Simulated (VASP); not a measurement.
Write the native input for VASP 6.6.1 that does the following.

```yaml
Task: single point
Functional: PBE
Dispersion: D3(BJ)
Potentials_or_basis: VASP PAW PBE potentials, release 64 (B, P)
Cutoff: 420 eV
k_mesh: 9 × 9 × 1
Occupations: gaussian, width 0.05 eV
Spin: no spin polarisation
Dipole_correction: yes
Further_INCAR_settings: ALGO = Normal; EDIFF = 1e-06; NBANDS = 16; NELMDL = -8
```

The structure of BP lies in POSCAR:

```
BP
1.0
    3.2059829824      0.0000000000      0.0000000000
   -1.6029914912      2.7764627069      0.0000000000
    0.0000000000      0.0000000000     17.5000000000
B P
2 2
Direct
    0.3333333333      0.6666666667      0.2571428571
    0.8888888889      0.1111111111      0.4428571429
    0.6666666667      0.3333333333      0.2571428571
    0.5555555556      0.4444444444      0.4428571429
```

This cell differs from its parent crystal: layers slid over each other.

These files were run (other wordings do the same):

INCAR

```
SYSTEM = BP
PREC     = Accurate       ! precision mode
ENCUT    = 420            ! plane-wave cutoff, eV
EDIFF    = 1E-6           ! SCF threshold, eV
ISMEAR   = 0              ! smearing method
SIGMA    = 0.05           ! smearing width, eV
LREAL    = .FALSE.        ! projectors in reciprocal space
LASPH    = .TRUE.         ! aspherical terms in the spheres
NELM     = 120            ! most SCF steps
ALGO     = Normal         ! electronic algorithm
ISIF     = 2              ! what is computed and relaxed
LWAVE    = .FALSE.        ! write WAVECAR
LCHARG   = .FALSE.        ! write CHGCAR
LDIPOL   = .TRUE.       
IDIPOL   = 3            
DIPOL    = 0.5 0.5 0.350
GGA      = PE             ! functional
IVDW     = 12             ! dispersion correction
NBANDS   = 16             ! bands
GGA_COMPAT= .FALSE.      
NELMDL   = -8
```

KPOINTS

```
regular mesh
0
G
  9 9 1
  0 0 0
```

Potentials or basis: VASP PAW PBE potentials, release 64 (B, P).

Command:

```bash
$ cat potpaw_PBE.64/B/POTCAR potpaw_PBE.64/P/POTCAR > POTCAR
$ mpirun -np 1 vasp_std > vasp.out
```

Results of the run:

* Largest force: 0.191 eV/Å
* Band gap on the k mesh: 0.65 eV (least direct gap 0.82 eV)
* Dispersion energy per atom: -0.191 eV

Caveat: the cell differs from its parent crystal (layers slid over each other); semilocal functionals underestimate gaps, and a narrow one can read as zero.

Wall time 57 s on 1 thread of Intel Xeon 8481C, on a shared host, peak memory 0.26 GiB.
